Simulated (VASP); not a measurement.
Wanted: the native input for a VASP 6.6.1 run.

* Task: single point
* Functional: PBEsol
* Potentials or basis: VASP PAW PBE potentials, release 64 (Zn, Mg, O)
* Cutoff: 520 eV
* k mesh: 6 × 6 × 1
* Occupations: fermi-dirac, width 0.05 eV
* Spin: no spin polarisation
* Dipole correction: no
* Further INCAR settings: ALGO = Normal; EDIFF = 1e-06; NBANDS = 51

The structure of Mg7ZnO8 (an interface model) lies in POSCAR:

```
Mg7ZnO8
1.0
    3.2299238636      0.0000000000      0.0000000000
   -1.6149619318      2.7971961181      0.0000000000
    0.0000000000      0.0000000000     20.7214248276
Zn Mg O
1 7 8
Direct
    0.6666670000      0.3333330000      0.1206780000
    0.6666670000      0.3333330000      0.3687680000
    0.6666670000      0.3333330000      0.6187620000
    0.6666670000      0.3333330000      0.8687560000
    0.3333330000      0.6666670000      0.2436830000
    0.3333330000      0.6666670000      0.4937640000
    0.3333330000      0.6666670000      0.7437590000
    0.3333330000      0.6666670000      0.9939790000
    0.3333330000      0.6666670000      0.0898700000
    0.3333330000      0.6666670000      0.3393480000
    0.3333330000      0.6666670000      0.5893720000
    0.3333330000      0.6666670000      0.8393670000
    0.6666670000      0.3333330000      0.2159160000
    0.6666670000      0.3333330000      0.4643750000
    0.6666670000      0.3333330000      0.7143700000
    0.6666670000      0.3333330000      0.9643750000
```

One way to write it, as run:

INCAR

```
SYSTEM = Mg7ZnO8
PREC = Accurate
ENCUT = 520
EDIFF = 1E-6
ISMEAR = -1
SIGMA = 0.05
LREAL = .FALSE.
LASPH = .TRUE.
NELM = 120
ALGO = Normal
ISIF = 2
LWAVE = .FALSE.
LCHARG = .TRUE.
GGA = PS
LELF = .TRUE.
LVHAR = .TRUE.
NBANDS = 51
GGA_COMPAT = .FALSE.
```

KPOINTS

```
regular mesh
0
G
  6 6 1
  0 0 0
```

Potentials or basis: VASP PAW PBE potentials, release 64 (Zn, Mg, O).

Launch:

```bash
$ cat potpaw_PBE.64/Zn/POTCAR potpaw_PBE.64/Mg/POTCAR potpaw_PBE.64/O/POTCAR > POTCAR
$ mpirun -np 1 vasp_std > vasp.out
```

It gave:

```json
{
 "Pressure": "2.1 GPa",
 "Largest force": "0.068 eV/Å",
 "Band gap on the k mesh": "2.28 eV"
}
```

Caveat: the PAW data sets were made with another functional, which shifts forces and pressure a little.

It took 93 s on 1 thread of Intel Xeon 8481C, with other jobs on the host, peak memory 0.31 GiB.
